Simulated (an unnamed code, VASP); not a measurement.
# One calculation of SnGe5, two programs

Contents of INCAR:

```
PREC = Accurate ; ENCUT = 520
EDIFF = 1E-6 ; ISMEAR = -1
SIGMA = 0.02 ; LREAL = F
LASPH = T ; NELM = 100
ALGO = Normal ; ISIF = 2
LWAVE = F ; LCHARG = F
GGA = PE ; NBANDS = 51
```

KPOINTS

```
regular mesh
0
Gamma
  12 12 4
```

POSCAR

```
SnGe5
1.0
    4.1392548904      0.0000000000      0.0000000000
   -2.0696274452      3.5846998878      0.0000000000
    0.0000000000      0.0000000000     10.0727189928
Ge Sn
5 1
Direct
    0.0000000000      0.0000000000     -0.0136609198
    0.6666666667      0.3333333333      0.6660040336
    0.3333333333      0.6666666667      0.3471035193
    0.6666666667      0.3333333333      0.9105677718
    0.3333333333      0.6666666667      0.5905532683
    0.0000000000      0.0000000000      0.2494323267
```

Input for the unnamed code:

```yaml
crystal:
  lattice:
    - [4.1392548904, 0.0, 0.0]
    - [-2.0696274452, 3.5846998878, 0.0]
    - [0.0, 0.0, 10.0727189928]
  atoms:
    - { symbol: Ge, position: [0.0, 0.0, -0.0136609198] }
    - { symbol: Ge, position: [0.6666666667, 0.3333333333, 0.6660040336] }
    - { symbol: Ge, position: [0.3333333333, 0.6666666667, 0.3471035193] }
    - { symbol: Ge, position: [0.6666666667, 0.3333333333, 0.9105677718] }
    - { symbol: Ge, position: [0.3333333333, 0.6666666667, 0.5905532683] }
    - { symbol: Sn, position: [0.0, 0.0, 0.2494323267] }
kpoints:
  mp_grid: { grid: [12, 12, 4] }
  band_path:
    path:
      - [0.0, 0.0, 0.0]
      - [0.5, 0.0, 0.0]
      - [0.3333333333, 0.3333333333, 0.0]
      - [0.0, 0.0, 0.5]
      - [0.5, 0.0, 0.5]
      - [0.3333333333, 0.3333333333, 0.5]
      - [0.0, 0.0, 0.15]
    npoints: 1
hamiltonian:
  xc: pbe
scf:
  occupations: { method: fermi_dirac, width: 0.02 }
  n_extra_bands: 5
output:
  forces: true
  stress: true
  eigenvalues: true
```

Alike in both runs: task single point; functional PBE; k mesh 12 × 12 × 4; occupations fermi-dirac, width 0.02 eV; no spin polarisation.

|  | VASP | unnamed code |
| --- | --- | --- |
| version | VASP 6.6.1 | unnamed code |
| potentials or method | VASP PAW PBE potentials, release 64 (Ge_d, Sn_d) | plane waves, PAW |
| plane-wave cutoff (eV) | 520 | 420 |
| valence electrons in the cell | 84 | 84 |

```csv
,VASP,unnamed code,unnamed code less VASP
pressure (GPa),2.4,2.4,+0.04
"traceless stress, the component that is largest in VASP (GPa)",0.51,0.51,+0.003
rms of the force components (eV/Å),0.027,0.027,-0.0003
```

Atom by atom the forces differ by 0.001 eV/Å (rms over components). With one functional, cell and mesh, what is left measures potentials, basis and numerics.

Time and hardware:

- unnamed code: 36 s of wall time on 2 threads of an Arm Neoverse V1, started by `dft run input.yaml --threads 2 --pin off --max-ram 3686MiB --backend cpu --events-out ev --progress --plain --runs-dir out`.

Each run was timed once on a host shared with other jobs, which can slow it. A time includes anything else that the run computed. The unnamed code was a development build.
